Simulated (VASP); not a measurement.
# Mg (Pm-3m) in VASP: single point with PBEsol

Aim: the single point of Mg with PBEsol.

Everything below comes from runs of VASP 6.6.1. Logs are shortened: lines on timing, memory, paths and dates and some standing lists are left out, and cuts for length are marked.

## Step 1: The cell of the first run

It takes space group Pm-3m (No. 221, cubic). Conventional cell: a = 3.623 Å, b = 3.623 Å, c = 3.623 Å, α = 90.00°, β = 90.00°, γ = 90.00°. Mg (site symmetry m-3m) has 6 Mg at 3.62 Å within 4.8 Å.

## Step 2: Single point, PBEsol

INCAR reads:

```
SYSTEM = Mg
ALGO = Normal ; EDIFF = 1E-6
ENCUT = 600 ; GGA = PS
GGA_COMPAT = .False. ; ISIF = 2
ISMEAR = 1 ; LASPH = .True.
LCHARG = .False. ; LREAL = .False.
LWAVE = .False. ; NBANDS = 7
NELM = 120 ; PREC = Accurate
SIGMA = 0.1
```

KPOINTS reads:

```
k-points
0
Gamma
  8 8 8
  0 0 0
```

POSCAR reads:

```
Mg
1.0
    3.6231480000      0.0000000000      0.0000000000
    0.0000000000      3.6231480000      0.0000000000
    0.0000000000      0.0000000000      3.6231480000
Mg
1
Direct
    0.0000000000      0.0000000000      0.0000000000
```

Potentials or basis: VASP PAW PBE potentials, release 64 (Mg).

Launch:

```console
cat potpaw_PBE.64/Mg/POTCAR > POTCAR
mpirun -np 1 vasp_std > vasp.out
```

OUTCAR:

```text
SYSTEM = Mg
   EDIFF = 1E-6
   ENCUT = 600
   GGA = PS
   ISIF = 2
   ISMEAR = 1
   LASPH = .True.
   LREAL = .False.
   NELM = 120
   PREC = Accurate

 ion  position               nearest neighbor table
   1  0.000  0.000  0.000-

  LATTYP: Found a simple cubic cell.
 ALAT       =     3.6231480000

  Lattice vectors:

 A1 = (   3.6231480000,   0.0000000000,   0.0000000000)
 A2 = (   0.0000000000,   3.6231480000,   0.0000000000)
 A3 = (   0.0000000000,   0.0000000000,   3.6231480000)

Analysis of symmetry for initial positions (statically):
=====================================================================
 Subroutine PRICEL returns:
 Original cell was already a primitive cell.

 Routine SETGRP: Setting up the symmetry group for a
 simple cubic supercell.

 Subroutine GETGRP returns: Found 48 space group operations
 (whereof 48 operations were pure point group operations)
 out of a pool of 48 trial point group operations.

The static configuration has the point symmetry O_h .

Analysis of symmetry for dynamics (positions and initial velocities):
=====================================================================
 Subroutine PRICEL returns:
 Original cell was already a primitive cell.

 Routine SETGRP: Setting up the symmetry group for a
 simple cubic supercell.

 Subroutine GETGRP returns: Found 48 space group operations
 (whereof 48 operations were pure point group operations)
 out of a pool of 48 trial point group operations.

The dynamic configuration has the point symmetry O_h .

 Subroutine INISYM returns: Found 48 space group operations
 (whereof 48 operations are pure point group operations),
 and found     1 'primitive' translations

----------------------------------------------------------------------------------------

                                     Primitive cell

  volume of cell :      47.5618

  direct lattice vectors                    reciprocal lattice vectors
     3.623148000  0.000000000  0.000000000     0.276003078  0.000000000  0.000000000
     0.000000000  3.623148000  0.000000000     0.000000000  0.276003078  0.000000000
     0.000000000  0.000000000  3.623148000     0.000000000  0.000000000  0.276003078

  length of vectors
     3.623148000  3.623148000  3.623148000     0.276003078  0.276003078  0.276003078

  position of ions in fractional coordinates (direct lattice)
     0.000000000  0.000000000  0.000000000

  ion indices of the primitive-cell ions
   primitive index   ion index
                 1           1

----------------------------------------------------------------------------------------

 KPOINTS: k-points

Automatic generation of k-mesh.
 Grid dimensions read from file:
 generate k-points for:    8    8    8

 Generating k-lattice:

  Cartesian coordinates                     Fractional coordinates (reciprocal lattice)
     0.034500385  0.000000000  0.000000000     0.125000000  0.000000000  0.000000000
     0.000000000  0.034500385  0.000000000     0.000000000  0.125000000  0.000000000
     0.000000000  0.000000000  0.034500385     0.000000000  0.000000000  0.125000000

  Length of vectors
     0.034500385  0.034500385  0.034500385

  Shift w.r.t. Gamma in fractional coordinates (k-lattice)
     0.000000000  0.000000000  0.000000000

 Subroutine IBZKPT returns following result:
 ===========================================

 Found     35 irreducible k-points:

 Following reciprocal coordinates:
            Coordinates               Weight
  0.000000  0.000000  0.000000      1.000000
  0.125000  0.000000  0.000000      6.000000
  0.250000  0.000000  0.000000      6.000000
  0.375000  0.000000  0.000000      6.000000
  0.500000  0.000000  0.000000      3.000000
  0.125000  0.125000  0.000000     12.000000
[... 16 lines left out ...]
  0.375000  0.375000  0.125000     24.000000
  0.500000  0.375000  0.125000     24.000000
 [... further k-points ...]
   k-points           NKPTS =     35   k-points in BZ     NKDIM =     35   number of bands    NBANDS=      7
   number of dos      NEDOS =    301   number of ions     NIONS =      1
   total plane-waves  NPLWV =  27000
   dimension x,y,z NGX =    30 NGY =   30 NGZ =   30
   dimension x,y,z NGXF=    60 NGYF=   60 NGZF=   60
   ions per type =               1
   NGX,Y,Z   is equivalent  to a cutoff of  13.77, 13.77, 13.77 a.u.
   NGXF,Y,Z  is equivalent  to a cutoff of  27.53, 27.53, 27.53 a.u.
 SYSTEM =  Mg
   PREC   = accura    normal or accurate (medium, high low for compatibility)
   ISTART =      0    job   : 0-new  1-cont  2-samecut
   ICHARG =      2    charge: 1-file 2-atom 10-const
   ISPIN  =      1    spin polarized calculation?
   LNONCOLLINEAR =      F non collinear calculations
   LSORBIT =      F    spin-orbit coupling
   LASPH  =      T    aspherical Exc in radial PAW
   ENCUT  =  600.0 eV  44.10 Ry    6.64 a.u.   7.24  7.24  7.24*2*pi/ulx,y,z
   NELM   =    120;   NELMIN=  2; NELMDL= -5     # of ELM steps
   EDIFF  = 0.1E-05   stopping-criterion for ELM
   LREAL  =      F    real-space projection
   EDIFFG = 0.1E-04   stopping-criterion for IOM
   NSW    =      0    number of steps for IOM
   IBRION =     -1    ionic relax: 0-MD 1-quasi-New 2-CG
   NFREE  =      0    steps in history (QN), initial steepest desc. (CG)
   ISIF   =      2    stress and relaxation
   ISYM   =      2    0-nonsym 1-usesym 2-fastsym
   POTIM  = 0.5000    time-step for ionic-motion
   TEBEG  =    0.0;   TEEND  =   0.0 temperature during run
   PSTRESS=    0.0 pullay stress
   NELECT =       2.0000    total number of electrons
   NUPDOWN=      -1.0000    fix difference up-down
   EMIN   =  10.00;   EMAX   =-10.00  energy-range for DOS
   EFERMI =   0.00;   METHOD = LEGACY
   ISMEAR =     1;   SIGMA  =   0.10  broadening in eV -4-tet -1-fermi 0-gaus
   EFERMI_NEDOS =   21; number of points for ismear=-14 and -15
   IALGO  =     38    algorithm
   IMIX   =      4    mixing-type and parameters
     AMIX     =   0.40;   BMIX     =  1.00
     AMIX_MAG =   1.60;   BMIX_MAG =  1.00
  volume/ion in A,a.u.               =      47.56       320.96
  Fermi-wavevector in a.u.,A,eV,Ry     =   0.569288  1.075798  4.409497  0.324089
  Thomas-Fermi vector in A             =   1.608866
   LORBIT       =      0    0 simple, 1 ext, 2 COOP (PROOUT), +10 PAW based schemes
   GGA     = PS    functional components
   LHFCALC =     F    Hartree Fock is set to
   AEXX    =    0.0000 exact exchange contribution
   IVDW    =     0    specifies the selected vdW correction
   LEPSILON=     F    determine dielectric tensor
   LRPA    =     F    only Hartree local field effects (RPA)
 non-spin polarized calculation
 Methfessel and Paxton  Order N= 1 SIGMA  =   0.10
  energy-cutoff  :      600.00
  volume of cell :       47.56
 maximum number of plane-waves:      1622
 NGX is ok and might be reduce to    30
   NGX = 15   NGY = 15   NGZ = 15

 number of electron       2.0000000 magnetization

 Free energy of the ion-electron system (eV)
  ---------------------------------------------------
  ext. energy  EPLUGINS =         0.00000000
  ---------------------------------------------------
  free energy    TOTEN  =        -0.89077232 eV

  energy without entropy =       -0.89065025  energy(sigma->0) =       -0.89073163

 E-fermi :  -0.2145     XC(G=0):  -6.4615

 val. band max:       -0.4180278578   @ k =   0.5000   0.2500   0.1250
 cond. band min:      -0.1615868506   @ k =   0.5000   0.3750   0.2500
 fundamental gap:      0.2564410072
 Fermi energy:        -0.2144749362

 k-point     1 :       0.0000    0.0000    0.0000
  band No.  band energies     occupation
      1      -4.6906      2.00000
      2       6.0402      0.00000
      3       6.0402      0.00000
      4       6.0402      0.00000
      5       6.1661      0.00000
      6       6.1661      0.00000
      7       8.7320      0.00000

 k-point     2 :       0.1250    0.0000    0.0000
  band No.  band energies     occupation
      1      -4.5166      2.00000
      2       3.8186      0.00000
      3       6.1929      0.00000
      4       6.1929      0.00000
      5       6.3191      0.00000
      6       7.7093      0.00000
      7       9.8451      0.00000

 k-point     3 :       0.2500    0.0000    0.0000
  band No.  band energies     occupation
      1      -3.9999      2.00000
      2       1.6820     -0.00000
      3       6.6425      0.00000
      4       6.6425      0.00000
      5       6.7579      0.00000
      6       8.4892      0.00000
      7      12.1216      0.00000

 k-point     4 :       0.3750    0.0000    0.0000
  band No.  band energies     occupation
      1      -3.1718      2.00000
      2      -0.1372      0.03447
      3       7.3363      0.00000
      4       7.3363      0.00000
      5       7.3781      0.00000
      6       9.3795      0.00000
      7      10.4760      0.00000

 k-point     5 :       0.5000    0.0000    0.0000
  band No.  band energies     occupation
      1      -2.4158      2.00000
      2      -1.2257      2.00000
      3       7.7603      0.00000
      4       7.8674      0.00000
      5       7.8674      0.00000
      6       9.6242      0.00000
      7       9.6242      0.00000
[... 161 lines left out ...]
 k-point    22 :       0.5000    0.2500    0.1250
  band No.  band energies     occupation
      1      -1.5383      2.00000
      2      -0.4180      2.01423
      3       3.8875      0.00000
      4       5.4272      0.00000
      5       6.7742      0.00000
      6       8.0990      0.00000
      7      11.7367      0.00000

 k-point    23 :       0.3750    0.3750    0.1250
  band No.  band energies     occupation
      1      -1.4751      2.00000
      2       1.2371     -0.00000
      3       1.7049     -0.00000
      4       4.6022      0.00000
      5       6.8588      0.00000
      6       9.6551      0.00000
      7       9.8875      0.00000

 k-point    24 :       0.5000    0.3750    0.1250
  band No.  band energies     occupation
      1      -0.6814      2.00000
      2       0.3263     -0.00000
      3       2.1283      0.00000
      4       3.6517      0.00000
      5       7.4877      0.00000
      6       8.8085      0.00000
      7      10.2917      0.00000

 [... further k-points ...]
[... 5 lines left out ...]
  --------------------------------------------------------------------------------------
  -------------------------------------------------------------------------------------
  Total       -1.2482180     -1.2482180     -1.2482180      0.0000000      0.0000000      0.0000000
  in kB      -42.0477527    -42.0477527    -42.0477527      0.0000000      0.0000000      0.0000000
  external PRESSURE =     -42.0477527 kB  Pullay stress =       0.0000000 kB

 VOLUME and BASIS-vectors are now :
 -----------------------------------------------------------------------------
  energy-cutoff  :      600.00
  volume of cell :       47.56
      direct lattice vectors                 reciprocal lattice vectors
     3.623148000  0.000000000  0.000000000     0.276003078  0.000000000  0.000000000
     0.000000000  3.623148000  0.000000000     0.000000000  0.276003078  0.000000000
     0.000000000  0.000000000  3.623148000     0.000000000  0.000000000  0.276003078

 POSITION                                       TOTAL-FORCE (eV/Angst)
 -----------------------------------------------------------------------------------
      0.00000      0.00000      0.00000         0.000000      0.000000      0.000000
 -----------------------------------------------------------------------------------
    total drift:                                0.000000     -0.000000     -0.000000

  FREE ENERGIE OF THE ION-ELECTRON SYSTEM (eV)
  ---------------------------------------------------
  free  energy   TOTEN  =        -0.8907723175 eV

  energy  without entropy=       -0.8906502475  energy(sigma->0) =       -0.89073163
```

It took 8 s on 1 thread of AMD EPYC 9R45 (Zen 5), shared host; peak memory 0.13 GiB.

What came out:

* Free energy: -0.8908 eV
* Pressure: -4.2 GPa
* Band gap on the k mesh: zero (band 1 reaches 2.60 eV, above the bottom of band 2 at -1.23 eV)

Levels at points of the mesh, in eV from the Fermi level:
```
           k point  band 1  band 2  band 3  band 4  band 5
(0.00, 0.00, 0.00)   -4.48    6.25    6.25    6.25    6.38
(0.50, 0.00, 0.00)   -2.20   -1.01    7.97    8.08    8.08
(0.50, 0.50, 0.00)    0.27    0.96    0.96    2.78    9.84
(0.50, 0.50, 0.50)    2.82    2.82    2.82    3.35    4.81
```

Caveat: the PAW data sets were made with another functional, which shifts forces and pressure a little.
